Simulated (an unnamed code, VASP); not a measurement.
# LaNbO: VASP beside the unnamed code

```
CELL_PARAMETERS angstrom
3.60472 0.00000 0.00000
0.00000 3.60472 0.00000
0.00000 0.00000 8.42532
ATOMIC_POSITIONS crystal
La 0.50000 0.00000 0.83628
La 0.00000 0.50000 0.16372
Nb 0.00000 0.50000 0.56740
Nb 0.50000 0.00000 0.43260
O 0.00000 0.50000 0.83847
O 0.50000 0.00000 0.16153
```

Alike in both runs: task relaxation of cell and atoms; functional PBE; k mesh 8 × 8 × 4; occupations gaussian, width 0.1 eV; no spin polarisation.

|  | VASP | unnamed code |
| --- | --- | --- |
| version | VASP 6.6.1 | unnamed code |
| potentials or method | VASP PAW PBE potentials, release 64 (La, Nb_sv, O) | scalar-relativistic, plane waves, PAW |
| plane-wave cutoff (eV) | 600 | 420 |
| valence electrons in the cell | 60 | 60 |

```tsv
	VASP	unnamed code	unnamed code less VASP
gap on the k mesh at the Fermi level, each at its own relaxed structure (eV)	none	none	-
relaxed volume (Å³/atom)	18.20	18.25	+0.044
relaxed length of the cell vector where the two differ most in proportion (Å)	8.419	8.426	+0.0071
```

A gap of «none» marks a metal or a gap that the smearing closes.

Neither program's run includes spin-orbit coupling.

Cost of the runs:

|  | VASP | unnamed code |
| --- | --- | --- |
| wall time | not given | 24 s |
| run on | 1 core | 3 threads |
| processor | Intel Xeon 8259CL | Arm Neoverse V1 |
| launch command | `mpirun -np 1 vasp_std > vasp.out` | `dft run input.yaml --threads 3 --pin off --max-ram 7680MiB --backend cpu --events-out ev --progress --plain --runs-dir out` |

Each time is that of a single run on a shared host, so it is rough. The unnamed code's time covers its whole relaxation, of 4 steps. The unnamed code was a development build.
